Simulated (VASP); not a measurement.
Here is a VASP 6.6.1 calculation.

Contents of INCAR:

```
  PREC = Accurate
  ENCUT = 500
  EDIFF = 1E-6
  ISMEAR = 0
  SIGMA = 0.1
  LREAL = False
  LASPH = True
  NELM = 120
  ALGO = Normal
  ISIF = 2
  LWAVE = False
  LCHARG = False
  GGA = PE
  NBANDS = 22
  GGA_COMPAT = False
```

KPOINTS

```
Automatic mesh
0
Gamma
  6 6 6
```

POSCAR

```
AgB
1.0
    0.0000000000      2.8830749400      2.8830749400
    2.8830749400      0.0000000000      2.8830749400
    2.8830749400      2.8830749400      0.0000000000
Ag B
2 2
Direct
    0.7500000000      0.7500000000      0.7500000000
    0.5000000000      0.5000000000      0.5000000000
    0.2500000000      0.2500000000      0.2500000000
    0.0000000000      0.0000000000      0.0000000000
```

Potentials or basis: VASP PAW PBE potentials, release 64 (Ag, B).

Launch:

```console
$ cat potpaw_PBE.64/Ag/POTCAR potpaw_PBE.64/B/POTCAR > POTCAR
$ mpirun -np 1 vasp_std > vasp.out
```

Question: Estimate the pressure.

Answer: 13.8 GPa.

Question: Predict the band gap on the k mesh.

Answer: Zero (bands 14 and 15 overlap by 0.52 eV).

Caveat: the cell stands under pressure.

Timing: the PBE single point behind this (4 atoms in its input) took 31 s (wall time) on one MPI rank of Intel Xeon (Emerald Rapids). The host was shared with other jobs.
